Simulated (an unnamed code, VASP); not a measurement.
# Two plane-wave programs on Li2Zn3S

```xyz
6
Lattice="5.0103 0.0000 0.0000 -2.5051 4.3390 0.0000 0.0000 0.0000 4.0703" Properties=species:S:1:pos:R:3 pbc="T T T"
Li    0.0000    2.8927    0.0000
Li    2.5051    1.4463    0.0000
Zn    2.5051    0.0000    2.0352
Zn    1.2526    2.1695    2.0352
Zn   -1.2526    2.1695    2.0352
S     0.0000    0.0000    0.0000
```

Change from the starting cell: species swapped into the LaAl2Ag3 type (P6/mmm, No. 191).

Alike in both runs: task single point; functional PBE; k mesh 6 × 6 × 4; occupations gaussian, width 0.1 eV; no spin polarisation.

```csv
,VASP,unnamed code
version,VASP 6.6.1,unnamed code
potentials or method,"VASP PAW PBE potentials, release 64 (Li_sv, Zn, S)","scalar-relativistic, plane waves, PAW"
plane-wave cutoff (eV),750,420
valence electrons in the cell,48,48
```

```tsv
	VASP	unnamed code	unnamed code less VASP
gap on the k mesh at the Fermi level (eV)	none	none	-
pressure (GPa)	8.0	7.8	-0.15
traceless stress, the component that is largest in VASP (GPa)	6.68	6.77	+0.094
```

A gap of «none» marks a metal or a gap that the smearing closes. The functional is the same, so the differences come from potentials, cutoffs and numerics.

The k mesh is coarse, so the values compare programs but aren't converged.

Time and hardware:

- unnamed code: 3.4 s of wall time on 1 thread of an Arm Neoverse V2, started by `dft run input.yaml --threads 1 --pin off --max-ram 2048MiB --backend cpu --events-out ev --progress --plain --runs-dir out`.

Each run was timed once on a host shared with other jobs, which can slow it. A time includes anything else that the run computed. The unnamed code was a development build.
